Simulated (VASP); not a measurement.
Input of a VASP 6.6.1 run:

Contents of INCAR:

```
  PREC = Accurate
  ENCUT = 520
  EDIFF = 1E-7
  ISMEAR = -1
  SIGMA = 0.02
  LREAL = Auto
  LASPH = True
  NELM = 150
  ALGO = Normal
  ISIF = 2
  LWAVE = False
  LCHARG = False
  ISPIN = 2
  MAGMOM = 0 0 0 0 0 0 0 0 0 0 0 0 0 0 0 0 0 0 0 0 0 0 0 0 0 0 0 0 0 0 0 0 0 0 0 0 0 0 0 0 0 0 0 0 0 0 0 0 0 0 0 0 0 0 0 0 1
  LORBIT = 11
  GGA = PE
  IVDW = 12
  NBANDS = 128
  LUSENCCL = False
```

KPOINTS

```
regular mesh
0
Gamma
  2 1 1
```

Contents of POSCAR:

```
Si40H16C
1.0
    7.6791800000      0.0000000000      0.0000000000
    0.0000000000     15.3583590000      0.0000000000
    0.0000000000      0.0000000000     19.2555000000
H Si C
16 40 1
Direct
    0.4093920000      0.0000000000      0.0519332000
    0.0906080000      0.0000000000      0.0519332000
    0.9093920000      0.0000000000      0.0519332000
    0.5906080000      0.0000000000      0.0519332000
    0.4093920000      0.2500000000      0.0519332000
    0.0906080000      0.2500000000      0.0519332000
    0.9093920000      0.2500000000      0.0519332000
    0.5906080000      0.2500000000      0.0519332000
    0.4093920000      0.5000000000      0.0519332000
    0.0906080000      0.5000000000      0.0519332000
    0.9093920000      0.5000000000      0.0519332000
    0.5906080000      0.5000000000      0.0519332000
    0.4093920000      0.7500000000      0.0519332000
    0.0906080000      0.7500000000      0.0519332000
    0.9093920000      0.7500000000      0.0519332000
    0.5906080000      0.7500000000      0.0519332000
    0.2500000000      0.0000000000      0.0968814000
    0.7500000000      0.0000000000      0.0968814000
    0.2500000000      0.2500000000      0.0968814000
    0.7500000000      0.2500000000      0.0968814000
    0.2500000000      0.5000000000      0.0968814000
    0.7500000000      0.5000000000      0.0968814000
    0.2500000000      0.7500000000      0.0968814000
    0.7500000000      0.7500000000      0.0968814000
    0.2500169520      0.1236027778      0.1653168938
    0.7499889889      0.1248122148      0.1627881535
    0.2498925229      0.3745227292      0.1711686224
    0.7499223665      0.3759576113      0.1696465901
    0.2500120385      0.6255784204      0.1637067093
    0.7499937231      0.6255671048      0.1635265377
    0.2499853690      0.8750504686      0.1685247750
    0.7502379431      0.8748894320      0.1687839581
   -0.0026525820      0.1265521379      0.2319723382
    0.5026991906      0.1265332178      0.2320036648
   -0.0023605118      0.3777796722      0.2434830730
    0.5021673839      0.3778042486      0.2434470392
   -0.0002806780      0.6226874621      0.2310817444
    0.5002837617      0.6227274541      0.2310931183
    0.0006628840      0.8768089577      0.2405079043
    0.4995719718      0.8767745511      0.2404439734
   -0.0125731246      0.0048964044      0.3095648855
    0.5128061918      0.0048092508      0.3095980966
   -0.0279144586      0.2460823493      0.3071600397
    0.5280826212      0.2461451783      0.3071063008
   -0.0011312344      0.5077382836      0.3103928710
    0.5010978125      0.5077525393      0.3104024969
   -0.0005910939      0.7473852576      0.3082514012
    0.5006244187      0.7474134869      0.3082651581
    0.2501534536      0.0578684980      0.3525791715
    0.7505245258     -0.0313985558      0.3937448587
    0.2501966978      0.2042859473      0.3576884866
    0.7494501358      0.1096684773      0.3662845481
    0.2499656014      0.5338233092      0.3793372123
    0.7500082006      0.5337115021      0.3808662426
    0.2500301979      0.6775655977      0.3459901527
    0.7499932769      0.6776177870      0.3470381186
    0.7501425342      0.2207986766      0.3437142563
```

Potentials or basis: VASP PAW PBE potentials, release 64 (H, Si, C).

Command:

```console
$ cat potpaw_PBE.64/H/POTCAR potpaw_PBE.64/Si/POTCAR potpaw_PBE.64/C/POTCAR > POTCAR
$ mpirun -np 1 vasp_std > vasp.out
```

Task: What does it give for the band gap on the k mesh?

Result: 0.46 eV (least direct gap 0.71 eV).

Task: Predict the net moment.

Result: 0.00 μB per cell.

Forces on the atoms (eV/Å):
```
H   -0.619 -0.094  0.020
H    0.619 -0.094  0.020
H   -0.635 -0.138 -0.010
H    0.634 -0.140 -0.009
H   -0.588  0.067  0.036
H    0.588  0.066  0.036
H   -0.621  0.123 -0.022
H    0.621  0.122 -0.022
H   -0.599 -0.094  0.015
H    0.599 -0.093  0.015
H   -0.610 -0.059 -0.013
H    0.610 -0.059 -0.014
H   -0.623  0.108  0.013
H    0.623  0.108  0.013
H   -0.630  0.110  0.001
H    0.630  0.112  0.003
Si   0.000 -0.086 -0.040
Si   0.003 -0.121 -0.123
Si   0.000  0.070  0.268
Si  -0.002  0.261 -0.017
Si   0.000 -0.318  0.129
Si  -0.001 -0.189 -0.061
Si   0.000  0.150 -0.101
Si   0.003  0.164 -0.106
Si   0.003  0.008  0.006
Si   0.000 -0.002 -0.010
Si   0.000  0.003  0.009
Si   0.002  0.010 -0.007
Si  -0.001  0.000  0.002
Si   0.000  0.000  0.000
Si   0.008  0.007 -0.005
Si  -0.010 -0.001 -0.010
Si  -0.007  0.008 -0.003
Si   0.005  0.010 -0.004
Si  -0.007 -0.007 -0.003
Si   0.010 -0.002 -0.001
Si  -0.009  0.004  0.003
Si   0.009 -0.001  0.003
Si  -0.004 -0.001  0.008
Si   0.004  0.002  0.005
Si   0.010 -0.001  0.007
Si  -0.007 -0.004  0.009
Si   0.022 -0.002 -0.010
Si  -0.008 -0.011 -0.005
Si   0.000  0.004  0.001
Si   0.000  0.004 -0.001
Si   0.000 -0.011 -0.011
Si   0.001 -0.010 -0.011
Si   0.001  0.002  0.000
Si  -0.009  0.019 -0.011
Si  -0.004 -0.007  0.018
Si   0.006 -0.013 -0.006
Si   0.001  0.006  0.008
Si  -0.001  0.000 -0.007
Si  -0.002  0.010  0.007
Si   0.002  0.003 -0.009
C   -0.015 -0.001  0.002
```

Caveat: there is no dipole correction, which matters where the two faces differ.

The PBE+D3(BJ) single point behind this (57 atoms in its input) needed 4.2 min (wall time) on one NVIDIA H100 GPU, with one MPI rank of AMD EPYC 7R13 (Zen 3). The host and GPU were shared with other jobs, which can slow a run.
